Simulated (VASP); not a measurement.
Wanted: the native input for a VASP 6.6.1 run.

| Quantity | Value |
| --- | --- |
| Task | single point |
| Functional | PBE |
| Potentials or basis | VASP PAW PBE potentials, release 64 (Co_sv) |
| Cutoff | 690 eV |
| k mesh | 6 × 6 × 4 |
| Occupations | gaussian, width 0.1 eV |
| Spin | collinear spin, ferromagnetic start |
| Starting moments | [3.0, 3.0] μB |
| Dipole correction | no |
| Further INCAR settings | ALGO = Normal; EDIFF = 1e-06; NBANDS = 28 |

The structure of Co lies in POSCAR:

```
Co
1.0
    2.4526882437     -1.7259802144      0.0000000000
    2.4526882437      1.7259802144      0.0000000000
    0.0000000000      0.0000000000      4.9101939246
Co
2
Direct
    0.7498240020      0.2501759980      0.2500000000
    0.2501759980      0.7498240020      0.7500000000
```

This isn't the form of Co at room conditions, which is hcp.

These files were run (other wordings do the same):

INCAR

```
PREC = Accurate ; ENCUT = 690
EDIFF = 1E-6 ; ISMEAR = 0
SIGMA = 0.1 ; LREAL = F
LASPH = T ; NELM = 200
ALGO = Normal ; ISIF = 2
LWAVE = F ; LCHARG = T
ISPIN = 2 ; MAGMOM = 3 3
LORBIT = 11 ; LMAXMIX = 4
GGA = PE ; LELF = T
LVHAR = T ; NBANDS = 28
GGA_COMPAT = F
```

KPOINTS

```
Automatic mesh
0
Gamma
  6 6 4
```

Potentials or basis: VASP PAW PBE potentials, release 64 (Co_sv).

Run with:

```bash
$ cat potpaw_PBE.64/Co_sv/POTCAR > POTCAR
$ mpirun -np 1 vasp_std > vasp.out
```

It gave:

```json
{
 "Pressure": "-28.1 GPa",
 "Band gap on the k mesh": "zero (filled and empty bands overlap)",
 "Net moment": "4.00 μB per cell",
 "Site moments": "Co +2.07 μB",
 "Valence electrons inside the program's atomic spheres": "Co 14.86"
}
```

Caveat: the k points lie up to 0.37 Å⁻¹ apart, too coarse for converged energies and pressures of a metal.

Run time: 3.4 min on 1 thread of AMD EPYC 7R43 64-Core Processor (Zen 3) (shared host), peak memory 0.22 GiB.
